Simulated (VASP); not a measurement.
# Ga (Pm-3m) in VASP: notebook, part 2 of 2

VASP 6.6.1.

## 5. Electric field gradients, PBE (volume scaled by 1.02)

Contents of INCAR:

```
ALGO = Normal ; EDIFF = 1E-8
ENCUT = 520 ; GGA = PE
ISIF = 2 ; ISMEAR = -1
LASPH = T ; LCHARG = F
LEFG = T ; LREAL = F
LWAVE = F ; NBANDS = 12
NELM = 100 ; PREC = Accurate
SIGMA = 0.08
```

Contents of KPOINTS:

```
k-points
0
Gamma
  16 16 16
```

Contents of POSCAR:

```
Ga
1.0
    2.7353052329      0.0000000000      0.0000000000
    0.0000000000      2.7353052329      0.0000000000
    0.0000000000      0.0000000000      2.7353052329
Ga
1
Direct
    0.0000000000      0.0000000000      0.0000000000
```

Potentials or basis: VASP PAW PBE potentials, release 64 (Ga_d).

Command:

```
$ cat potpaw_PBE.64/Ga_d/POTCAR > POTCAR
$ mpirun -np 1 vasp_std > vasp.out
```

OUTCAR:

```text
EDIFF = 1E-8
   ENCUT = 520
   GGA = PE
   ISIF = 2
   ISMEAR = -1
   LASPH = T
   LREAL = F
   NELM = 100
   PREC = Accurate

 ion  position               nearest neighbor table
   1  0.000  0.000  0.000-

  LATTYP: Found a simple cubic cell.
 ALAT       =     2.7353052329

  Lattice vectors:

 A1 = (   2.7353052329,   0.0000000000,   0.0000000000)
 A2 = (   0.0000000000,   2.7353052329,   0.0000000000)
 A3 = (   0.0000000000,   0.0000000000,   2.7353052329)

Analysis of symmetry for initial positions (statically):
=====================================================================
 Subroutine PRICEL returns:
 Original cell was already a primitive cell.

 Routine SETGRP: Setting up the symmetry group for a
 simple cubic supercell.

 Subroutine GETGRP returns: Found 48 space group operations
 (whereof 48 operations were pure point group operations)
[... 538 lines left out ...]
  external PRESSURE =      -7.6464266 kB  Pullay stress =       0.0000000 kB

 VOLUME and BASIS-vectors are now :
 -----------------------------------------------------------------------------
  energy-cutoff  :      520.00
  volume of cell :       20.47
      direct lattice vectors                 reciprocal lattice vectors
     2.735305233  0.000000000  0.000000000     0.365589912  0.000000000  0.000000000
     0.000000000  2.735305233  0.000000000     0.000000000  0.365589912  0.000000000
     0.000000000  0.000000000  2.735305233     0.000000000  0.000000000  0.365589912

 POSITION                                       TOTAL-FORCE (eV/Angst)
 -----------------------------------------------------------------------------------
      0.00000      0.00000      0.00000         0.000000      0.000000      0.000000
 -----------------------------------------------------------------------------------
    total drift:                                0.000000      0.000000      0.000000

  FREE ENERGIE OF THE ION-ELECTRON SYSTEM (eV)
  ---------------------------------------------------
  free  energy   TOTEN  =        -2.8281328087 eV

  energy  without entropy=       -2.8179806345  energy(sigma->0) =       -2.82305672

 Electric field gradients (V/A^2)
---------------------------------------------------------------------
 ion       V_xx      V_yy      V_zz      V_xy      V_xz      V_yz
---------------------------------------------------------------------
   1      -0.000     0.000     0.000     0.000    -0.000    -0.000
---------------------------------------------------------------------

 Electric field gradients after diagonalization (V/A^2)
 (convention: |V_zz| > |V_xx| > |V_yy|)
----------------------------------------------------------------------
 ion       V_xx      V_yy      V_zz     asymmetry (V_yy - V_xx)/ V_zz
----------------------------------------------------------------------
   1       0.000     0.000    -0.000       0.578
----------------------------------------------------------------------

           NMR quadrupolar parameters

 Cq : quadrupolar parameter    Cq=e*Q*V_zz/h
 eta: asymmetry parameters     (V_yy - V_xx)/ V_zz
 Q  : nuclear electric quadrupole moment in mb (millibarn)
----------------------------------------------------------------------
 ion       Cq(MHz)       eta       Q (mb)
----------------------------------------------------------------------
   1      -0.000       0.578       1.000
----------------------------------------------------------------------
```

Wall time 15 s (1 thread of Intel Xeon 6975P-C (Granite Rapids), shared host); peak memory 0.14 GiB.

What came out:

```
Free energy : -2.8281 eV
Pressure    : -0.8 GPa
```

Caveat: without QUAD_EFG the Cq values of the log hold for a quadrupole moment of 1 mb, not for the nuclei.

## 6. Electric field gradients, PBE (volume scaled by 1.04)

Contents of INCAR:

```
PREC     = Accurate       # precision mode
ENCUT    = 520            # plane-wave cutoff, eV
EDIFF    = 1E-8           # SCF threshold, eV
ISMEAR   = -1             # smearing method
SIGMA    = 0.08           # smearing width, eV
LREAL    = F              # projectors in reciprocal space
LASPH    = T              # aspherical terms in the spheres
NELM     = 80             # most SCF steps
ALGO     = Normal         # electronic algorithm
ISIF     = 2              # what is computed and relaxed
LWAVE    = F              # write WAVECAR
LCHARG   = F              # write CHGCAR
GGA      = PE             # functional
LEFG     = T            
NBANDS   = 12             # bands
```

Contents of KPOINTS:

```
Automatic mesh
0
Gamma
  16 16 16
```

Contents of POSCAR:

```
Ga
1.0
    2.7530674529      0.0000000000      0.0000000000
    0.0000000000      2.7530674529      0.0000000000
    0.0000000000      0.0000000000      2.7530674529
Ga
1
Direct
    0.0000000000      0.0000000000      0.0000000000
```

Potentials or basis: VASP PAW PBE potentials, release 64 (Ga_d).

Command:

```
$ cat potpaw_PBE.64/Ga_d/POTCAR > POTCAR
$ mpirun -np 1 vasp_std > vasp.out
```

OUTCAR:

```text
PREC = Accurate
   ENCUT = 520
   EDIFF = 1E-8
   ISMEAR = -1
   LREAL = F
   LASPH = T
   NELM = 80
   ISIF = 2
   GGA = PE

 ion  position               nearest neighbor table
   1  0.000  0.000  0.000-

  LATTYP: Found a simple cubic cell.
 ALAT       =     2.7530674529

  Lattice vectors:

 A1 = (   2.7530674529,   0.0000000000,   0.0000000000)
 A2 = (   0.0000000000,   2.7530674529,   0.0000000000)
 A3 = (   0.0000000000,   0.0000000000,   2.7530674529)

Analysis of symmetry for initial positions (statically):
=====================================================================
 Subroutine PRICEL returns:
 Original cell was already a primitive cell.

 Routine SETGRP: Setting up the symmetry group for a
 simple cubic supercell.

 Subroutine GETGRP returns: Found 48 space group operations
 (whereof 48 operations were pure point group operations)
[... 539 lines left out ...]

 VOLUME and BASIS-vectors are now :
 -----------------------------------------------------------------------------
  energy-cutoff  :      520.00
  volume of cell :       20.87
      direct lattice vectors                 reciprocal lattice vectors
     2.753067453  0.000000000  0.000000000     0.363231202  0.000000000  0.000000000
     0.000000000  2.753067453  0.000000000     0.000000000  0.363231202  0.000000000
     0.000000000  0.000000000  2.753067453     0.000000000  0.000000000  0.363231202

 POSITION                                       TOTAL-FORCE (eV/Angst)
 -----------------------------------------------------------------------------------
      0.00000      0.00000      0.00000         0.000000      0.000000      0.000000
 -----------------------------------------------------------------------------------
    total drift:                                0.000000      0.000000      0.000000

  FREE ENERGIE OF THE ION-ELECTRON SYSTEM (eV)
  ---------------------------------------------------
  free  energy   TOTEN  =        -2.8252525511 eV

  energy  without entropy=       -2.8146791619  energy(sigma->0) =       -2.81996586

 Electric field gradients (V/A^2)
---------------------------------------------------------------------
 ion       V_xx      V_yy      V_zz      V_xy      V_xz      V_yz
---------------------------------------------------------------------
   1      -0.000    -0.000    -0.000    -0.000    -0.000     0.000
---------------------------------------------------------------------

 Electric field gradients after diagonalization (V/A^2)
 (convention: |V_zz| > |V_xx| > |V_yy|)
----------------------------------------------------------------------
 ion       V_xx      V_yy      V_zz     asymmetry (V_yy - V_xx)/ V_zz
----------------------------------------------------------------------
   1      -0.000    -0.000    -0.000      -0.295
----------------------------------------------------------------------

           NMR quadrupolar parameters

 Cq : quadrupolar parameter    Cq=e*Q*V_zz/h
 eta: asymmetry parameters     (V_yy - V_xx)/ V_zz
 Q  : nuclear electric quadrupole moment in mb (millibarn)
----------------------------------------------------------------------
 ion       Cq(MHz)       eta       Q (mb)
----------------------------------------------------------------------
   1      -0.000      -0.295       1.000
----------------------------------------------------------------------
```

Run time: 15 s. Hardware: 1 thread of Intel Xeon 6975P-C (Granite Rapids), shared host; peak memory 0.15 GiB.

Results:

- Free energy: -2.8253 eV
- Pressure: -1.5 GPa

Caveat: without QUAD_EFG the Cq values of the log hold for a quadrupole moment of 1 mb, not for the nuclei.

## 7. The runs side by side

| cell | gap on the mesh (eV) | pressure (GPa) |
| --- | --- | --- |
| a = 2.681 Å, 1 atom | none | 2.3 |
| a = 2.699 Å, 1 atom | none | 1.1 |
| a = 2.717 Å, 1 atom | none | 0.1 |
| a = 2.735 Å, 1 atom | none | -0.8 |
| a = 2.753 Å, 1 atom | none | -1.5 |

Alike in all rows: task electric field gradients; level PBE; potentials or basis VASP PAW PBE potentials, release 64 (Ga_d); no spin polarisation; k mesh 16 × 16 × 16; cutoff (eV) 520; smearing fermi-dirac 0.08 eV.

Absolute energies hang on the potentials; compare differences alone.
